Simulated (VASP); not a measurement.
# TiC (Fm-3m) in VASP: single point with PBE

Aim: the single point of TiC with PBE.

All numbers are computed with VASP 6.6.1; they aren't measurements. Logs are shortened: lines on timing, memory, paths and dates and some standing lists are left out, and cuts for length are marked.

### Step 1. The cell of the first run

The structure is cubic, space group Fm-3m (No. 225). Conventional cell: a = 4.333 Å, b = 4.333 Å, c = 4.333 Å, α = 90.00°, β = 90.00°, γ = 90.00°. Within 2.9 Å of Ti (site symmetry m-3m) lie 6 C at 2.17 Å. C (site symmetry m-3m) has 6 Ti at 2.17 Å within 2.9 Å.

### Step 2. Single point, PBE

File INCAR:

```
SYSTEM = TiC
ALGO     = Normal         ! electronic algorithm
EDIFF    = 1E-6           ! SCF threshold, eV
ENCUT    = 600            ! plane-wave cutoff, eV
GGA      = PE             ! functional
GGA_COMPAT= .FALSE.      
ISIF     = 2              ! what is computed and relaxed
ISMEAR   = 0              ! smearing method
LASPH    = .TRUE.         ! aspherical terms in the spheres
LCHARG   = .FALSE.        ! write CHGCAR
LREAL    = .FALSE.        ! projectors in reciprocal space
LWAVE    = .FALSE.        ! write WAVECAR
NBANDS   = 15             ! bands
NELM     = 120            ! most SCF steps
PREC     = Accurate       ! precision mode
SIGMA    = 0.1            ! smearing width, eV
```

File KPOINTS:

```
k-points
0
G
  16 16 16
  0 0 0
```

File POSCAR:

```
TiC
1.0
    0.0000000000      2.1662958991      2.1662958991
    2.1662958991      0.0000000000      2.1662958991
    2.1662958991      2.1662958991      0.0000000000
Ti C
1 1
Direct
    0.0000000000      0.0000000000      0.0000000000
    0.5000000000      0.5000000000      0.5000000000
```

Potentials or basis: VASP PAW PBE potentials, release 64 (Ti_sv, C).

Command:

```bash
$ cat potpaw_PBE.64/Ti_sv/POTCAR potpaw_PBE.64/C/POTCAR > POTCAR
$ mpirun -np 1 vasp_std > vasp.out
```

OUTCAR:

```text
SYSTEM = TiC
   EDIFF = 1E-6
   ENCUT = 600
   GGA = PE
   ISIF = 2
   ISMEAR = 0
   LASPH = .TRUE.
   LREAL = .FALSE.
   NELM = 120
   PREC = Accurate

 ion  position               nearest neighbor table
   1  0.000  0.000  0.000-   2 2.17   2 2.17   2 2.17   2 2.17   2 2.17   2 2.17
   2  0.500  0.500  0.500-   1 2.17   1 2.17   1 2.17   1 2.17   1 2.17   1 2.17

  LATTYP: Found a face centered cubic cell.
 ALAT       =     4.3325917982

  Lattice vectors:

 A1 = (   0.0000000000,   2.1662958991,   2.1662958991)
 A2 = (   2.1662958991,   0.0000000000,   2.1662958991)
 A3 = (   2.1662958991,   2.1662958991,   0.0000000000)

Analysis of symmetry for initial positions (statically):
=====================================================================
 Subroutine PRICEL returns:
 Original cell was already a primitive cell.

 Routine SETGRP: Setting up the symmetry group for a
 face centered cubic supercell.

 Subroutine GETGRP returns: Found 48 space group operations
 (whereof 48 operations were pure point group operations)
 out of a pool of 48 trial point group operations.

The static configuration has the point symmetry O_h .

Analysis of symmetry for dynamics (positions and initial velocities):
=====================================================================
 Subroutine PRICEL returns:
 Original cell was already a primitive cell.

 Routine SETGRP: Setting up the symmetry group for a
 face centered cubic supercell.

 Subroutine GETGRP returns: Found 48 space group operations
 (whereof 48 operations were pure point group operations)
 out of a pool of 48 trial point group operations.

The dynamic configuration has the point symmetry O_h .

 Subroutine INISYM returns: Found 48 space group operations
 (whereof 48 operations are pure point group operations),
 and found     1 'primitive' translations

----------------------------------------------------------------------------------------

                                     Primitive cell

  volume of cell :      20.3322

  direct lattice vectors                    reciprocal lattice vectors
     0.000000000  2.166295899  2.166295899    -0.230808728  0.230808728  0.230808728
     2.166295899  0.000000000  2.166295899     0.230808728 -0.230808728  0.230808728
     2.166295899  2.166295899  0.000000000     0.230808728  0.230808728 -0.230808728

  length of vectors
     3.063605041  3.063605041  3.063605041     0.399772443  0.399772443  0.399772443

  position of ions in fractional coordinates (direct lattice)
[... 90 lines left out ...]
   NELECT =      16.0000    total number of electrons
   NUPDOWN=      -1.0000    fix difference up-down
   EMIN   =  10.00;   EMAX   =-10.00  energy-range for DOS
   EFERMI =   0.00;   METHOD = LEGACY
   ISMEAR =     0;   SIGMA  =   0.10  broadening in eV -4-tet -1-fermi 0-gaus
   EFERMI_NEDOS =   21; number of points for ismear=-14 and -15
   IALGO  =     38    algorithm
   IMIX   =      4    mixing-type and parameters
     AMIX     =   0.40;   BMIX     =  1.00
     AMIX_MAG =   1.60;   BMIX_MAG =  1.00
  volume/ion in A,a.u.               =      10.17        68.60
  Fermi-wavevector in a.u.,A,eV,Ry     =   1.511427  2.856182 31.081288  2.284410
  Thomas-Fermi vector in A             =   2.621485
   LORBIT       =      0    0 simple, 1 ext, 2 COOP (PROOUT), +10 PAW based schemes
   GGA     = PE    functional components
   LHFCALC =     F    Hartree Fock is set to
   AEXX    =    0.0000 exact exchange contribution
   IVDW    =     0    specifies the selected vdW correction
   LEPSILON=     F    determine dielectric tensor
   LRPA    =     F    only Hartree local field effects (RPA)
 non-spin polarized calculation
 Gauss-broadening in eV      SIGMA  =   0.10
  energy-cutoff  :      600.00
  volume of cell :       20.33
 maximum number of plane-waves:       700
   NGX = 13   NGY = 13   NGZ = 13

 number of electron      16.0000000 magnetization

 Free energy of the ion-electron system (eV)
  ---------------------------------------------------
  ext. energy  EPLUGINS =         0.00000000
  ---------------------------------------------------
  free energy    TOTEN  =       -18.71008637 eV

  energy without entropy =      -18.70805052  energy(sigma->0) =      -18.70906844

 E-fermi :   9.3970     XC(G=0): -12.6935

 val. band max:        9.3781876694   @ k =  -0.0625   0.0625   0.0000
 cond. band min:       9.3993993656   @ k =   0.1250   0.1250   0.0000
 fundamental gap:      0.0212116962
 Fermi energy:         9.3969871034

 k-point     1 :       0.0000    0.0000    0.0000
  band No.  band energies     occupation
      1     -47.1883      2.00000
      2     -23.2133      2.00000
      3     -23.2133      2.00000
      4     -23.2133      2.00000
      5      -2.9899      2.00000
      6      10.0962      0.00000
      7      10.0962      0.00000
      8      10.0962      0.00000
      9      11.0786      0.00000
     10      11.0786      0.00000
     11      11.0786      0.00000
     12      11.1139      0.00000
     13      11.1139      0.00000
     14      19.8734      0.00000
[... 401 lines left out ...]
      2     -23.2598      2.00000
      3     -23.2262      2.00000
      4     -23.2145      2.00000
      5      -2.7574      2.00000
      6       9.1852      1.99725
      7       9.3708      1.28899
      8       9.3782      1.20966
      9      10.2067      0.00000
     10      10.7807      0.00000
     11      11.6676      0.00000
     12      12.2235      0.00000
     13      13.0849      0.00000
     14      20.2811      0.00000
     15      23.5002      0.00000

 [... further k-points ...]

------------------------ aborting loop because EDIFF is reached ----------------------------------------

  FORCE on cell =-STRESS in cart. coord.  units (eV):
  Direction    XX          YY          ZZ          XY          YZ          ZX
  --------------------------------------------------------------------------------------
  -------------------------------------------------------------------------------------
  Total        0.0185243      0.0185243      0.0185243      0.0000000      0.0000000     -0.0000000
  in kB        1.4597166      1.4597166      1.4597166      0.0000000      0.0000000     -0.0000000
  external PRESSURE =       1.4597166 kB  Pullay stress =       0.0000000 kB

 VOLUME and BASIS-vectors are now :
 -----------------------------------------------------------------------------
  energy-cutoff  :      600.00
  volume of cell :       20.33
      direct lattice vectors                 reciprocal lattice vectors
     0.000000000  2.166295899  2.166295899    -0.230808728  0.230808728  0.230808728
     2.166295899  0.000000000  2.166295899     0.230808728 -0.230808728  0.230808728
     2.166295899  2.166295899  0.000000000     0.230808728  0.230808728 -0.230808728

 POSITION                                       TOTAL-FORCE (eV/Angst)
 -----------------------------------------------------------------------------------
      0.00000      0.00000      0.00000         0.000000     -0.000000      0.000000
      2.16630      2.16630      2.16630         0.000000      0.000000      0.000000
 -----------------------------------------------------------------------------------
    total drift:                                0.000000     -0.000000     -0.000000

  FREE ENERGIE OF THE ION-ELECTRON SYSTEM (eV)
  ---------------------------------------------------
  free  energy   TOTEN  =       -18.7100863671 eV

  energy  without entropy=      -18.7080505156  energy(sigma->0) =      -18.70906844
```

OSZICAR:

```text
N       E                     dE             d eps       ncg     rms          rms(c)
DAV:   1     0.128849104413E+03    0.12885E+03   -0.86304E+03  4364   0.141E+03
DAV:   2    -0.157409493569E+02   -0.14459E+03   -0.13523E+03  4714   0.358E+02
DAV:   3    -0.240329448129E+02   -0.82920E+01   -0.81494E+01  5633   0.825E+01
DAV:   4    -0.243183658217E+02   -0.28542E+00   -0.28514E+00  5529   0.138E+01
DAV:   5    -0.243249650923E+02   -0.65993E-02   -0.65971E-02  5605   0.186E+00    0.182E+01
DAV:   6    -0.193345015728E+02    0.49905E+01   -0.11841E+01  6154   0.563E+01    0.693E+00
DAV:   7    -0.187465108073E+02    0.58799E+00   -0.21746E+00  5099   0.209E+01    0.489E+00
DAV:   8    -0.187234460731E+02    0.23065E-01   -0.10772E-01  4988   0.341E+00    0.345E+00
DAV:   9    -0.187136279485E+02    0.98181E-02   -0.99906E-02  5867   0.443E+00    0.745E-01
DAV:  10    -0.187123287810E+02    0.12992E-02   -0.12160E-02  5762   0.139E+00    0.647E-01
DAV:  11    -0.187102835979E+02    0.20452E-02   -0.28553E-03  5057   0.756E-01    0.209E-01
DAV:  12    -0.187101001273E+02    0.18347E-03   -0.35789E-04  5832   0.268E-01    0.439E-02
DAV:  13    -0.187100861993E+02    0.13928E-04   -0.57523E-05  4973   0.736E-02    0.596E-03
DAV:  14    -0.187100863671E+02   -0.16783E-06   -0.15378E-06  4371   0.122E-02
   1 F= -.18710086E+02 E0= -.18709068E+02  d E =-.203585E-02
```

stdout:

```text
POSCAR found type information on POSCAR TiC
 POSCAR found :  2 types and       2 ions
 scaLAPACK will be used
 LDA part: xc-table for (Slater+PW92), standard interpolation
 POSCAR, INCAR and KPOINTS ok, starting setup
 FFT: planning ... GRIDC
 FFT: planning ... GRID_SOFT
 FFT: planning ... GRID
 WAVECAR not read
 entering main loop
```

Run time: 33 s. Hardware: 1 thread of Intel Xeon 8481C, shared host; peak memory 0.18 GiB.

Results:

```yaml
Free_energy: -18.7101 eV
Pressure: 0.1 GPa
Band_gap_on_the_k_mesh: zero (bands 8 and 9 overlap by 1.10 eV)
```

Levels at points of the mesh, in eV from the Fermi level:
```
           k point  band 6  band 7  band 8  band 9  band 10  band 11
(0.00, 0.00, 0.00)    0.70    0.70    0.70    1.68     1.68     1.68
(0.50, 0.00, 0.00)   -5.83   -2.89   -2.89    2.92     2.92     4.10
(0.50, 0.50, 0.00)   -3.42   -1.61   -0.03   -0.03     2.71     3.52
```

The gap in the log of VASP goes by the Fermi energy; the results here count the filled bands.